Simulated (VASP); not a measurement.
# Pb: single point with PBEsol

System: Pb, a slab with vacuum.

```
CELL_PARAMETERS angstrom
3.49282 0.00000 0.00000
0.00000 3.49282 0.00000
0.00000 0.00000 26.87920
ATOMIC_POSITIONS crystal
Pb 0.50000 0.50000 0.31623
Pb 0.00000 0.00000 0.40811
Pb 0.50000 0.50000 0.50241
Pb 0.00000 0.00000 0.59683
Pb 0.50000 0.50000 0.68089
```

* Program: VASP 6.6.1
* Task: single point
* Functional: PBEsol
* Potentials or basis: VASP PAW PBE potentials, release 64 (Pb_d)
* Cutoff: 520 eV
* k mesh: 7 × 7 × 1
* Occupations: gaussian, width 0.1 eV
* Spin: no spin polarisation
* Dipole correction: yes
* Further INCAR settings: ALGO = Normal; EDIFF = 1e-06; NBANDS = 43

```
Largest force          : 0.314 eV/Å
Band gap on the k mesh : zero (bands 35 and 36 overlap by 3.38 eV)
```

Forces on the atoms (eV/Å):
```
Pb   0.000  0.000  0.312
Pb   0.000  0.000 -0.314
Pb   0.000  0.000  0.004
Pb   0.000  0.000 -0.003
Pb   0.000  0.000  0.001
```

Levels at points of the mesh, in eV from the Fermi level:
```tsv
k point	band 31	band 32	band 33	band 34	band 35	band 36	band 37	band 38	band 39	band 40
(0.00, 0.00, 0.00)	-2.85	-1.23	0.78	2.12	2.12	2.65	2.77	2.77	3.55	3.71
```

Wall time 3.2 min on 1 thread of Intel(R) Xeon(R) Platinum 8488C (Sapphire Rapids), on a shared host, peak memory 0.42 GiB.

Caveat: the PAW data sets were made with another functional, which shifts forces and pressure a little; spin-orbit coupling is left out, which moves the levels of the heavy elements.
